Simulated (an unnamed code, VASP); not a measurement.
One calculation of YPdF2, two programs

```xyz
4
Lattice="3.3006 0.0000 0.0000 -1.6503 2.8584 0.0000 0.0000 0.0000 5.3618" Properties=species:S:1:pos:R:3 pbc="T T T"
Y     0.0000    0.0000    2.6809
Pd    0.0000    0.0000    0.0000
F     0.0000    1.9056    4.4049
F     1.6503    0.9528    0.9569
```

Alike in both runs: task single point; functional PBE; k mesh 6 × 6 × 4; occupations gaussian, width 0.1 eV; collinear spin.

```csv
,VASP,unnamed code
version,VASP 6.6.1,unnamed code
potentials or method,"VASP PAW PBE potentials, release 64 (Y_sv, Pd, F)","scalar-relativistic, plane waves, PAW"
plane-wave cutoff (eV),520,420
valence electrons in the cell,35,43
```

The unnamed code gave:

```
gap on the k mesh at the Fermi level (eV)                     : none
rms of the force components (eV/Å)                            : 1.260
net moment per atom (μB)                                      : 0.12
size of the moment on the site where the two differ most (μB) : 0.23
```

Task: Which values does VASP return?

Result: gap on the k mesh at the Fermi level (eV): none; rms of the force components (eV/Å): 1.271; net moment per atom (μB): 0.00; size of the moment on the site where the two differ most (μB): 0.00.

The net moments are unlike, so the other rows may belong to different states. Site moments also hang on the region over which each program counts them. Atom by atom the forces differ by 0.010 eV/Å (rms over components). A gap of «none» marks a metal or a gap that the smearing closes. VASP's potentials hold 35 valence electrons a cell and the unnamed code's 43, so a difference there can come from the potentials and not from the codes.

The k mesh is coarse, so the values compare programs but aren't converged.

How long it took:

- unnamed code: 6.9 s of wall time on 1 thread of an Arm Neoverse V2, started by `dft run input.yaml --threads 1 --pin off --max-ram 2048MiB --backend cpu --events-out ev --progress --plain --runs-dir out`.

Each time is that of a single run on a host shared with other jobs, which can slow it. A time includes anything else that the run computed. The unnamed code was a development build.
